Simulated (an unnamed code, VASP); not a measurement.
## Ni: VASP beside the unnamed code

INCAR

```
SYSTEM = Ni
  PREC = Accurate
  ENCUT = 520
  EDIFF = 1E-6
  ISMEAR = -1
  SIGMA = 0.05
  LREAL = .FALSE.
  LASPH = .TRUE.
  NELM = 150
  ALGO = Normal
  ISIF = 2
  LWAVE = .FALSE.
  LCHARG = .FALSE.
  ISPIN = 2
  MAGMOM = 0.607
  LORBIT = 11
  LMAXMIX = 4
  GGA = CA
  NBANDS = 15
```

KPOINTS

```
regular mesh
0
G
  13 13 13
  0 0 0
```

The input POSCAR:

```
Ni
1.0
    0.0000000000      1.7124646296      1.7124646296
    1.7124646296      0.0000000000      1.7124646296
    1.7124646296      1.7124646296      0.0000000000
Ni
1
Direct
    0.0000000000      0.0000000000      0.0000000000
```

Input for the unnamed code:

```yaml
crystal:
  lattice:
    - [0.0, 1.7124646296, 1.7124646296]
    - [1.7124646296, 0.0, 1.7124646296]
    - [1.7124646296, 1.7124646296, 0.0]
  atoms:
    - { symbol: Ni, position: [0.0, 0.0, 0.0], spin: 0.607 }
hamiltonian:
  xc: lda
  pseudopotentials:
    kind: paw
    paw:
      Ni: "pseudopotentials/Ni.paw"
basis:
  ecutwfc: 420
  fft_grid_basis: typed
kpoints:
  mp_grid: { grid: [13, 13, 13], shift: [0, 0, 0] }
magnetization:
  spin_polarized: true
scf:
  occupations: { method: fermi_dirac, width: 0.05 }
  lower_state_search: "off"
output:
  stress: true
  write_density: true
  write_potential: true
  elf: true
  volumetric_format: npy
```

Alike in both runs: task single point; functional LDA; k mesh 13 × 13 × 13; occupations fermi-dirac, width 0.05 eV; collinear spin.

```csv
,VASP,unnamed code
version,VASP 6.6.1,unnamed code
potentials or method,"VASP PAW LDA potentials, release 64 (Ni), cutoff 520 eV","plane waves (420 eV) with PAW, scalar-relativistic"
valence electrons in the cell,10,18
```

```tsv
	VASP	unnamed code	unnamed code less VASP
pressure (GPa)	-0.2	-0.2	0.00
net moment per atom (μB)	0.61	0.62	+0.007
size of the moment on the site where the two differ most (μB)	0.61	0.64	+0.032
```

LDA's correlation is that of Perdew and Zunger in VASP and of Perdew and Wang (1992) in the unnamed code. Site moments also hang on the region over which each program counts them. VASP's potentials hold 10 valence electrons a cell and the unnamed code's 18, so a difference there can come from the potentials and not from the codes.

Time and hardware:

- unnamed code: 1.6 s of wall time on 2 threads of an Arm Neoverse V2, started by `dft run input.yaml --threads 2 --pin off --max-ram 5120MiB --backend cpu --events-out ev --progress --plain --runs-dir out`.

Each run was timed once on a shared host, so it is rough. A time includes anything else that the run computed. The unnamed code was a development build.
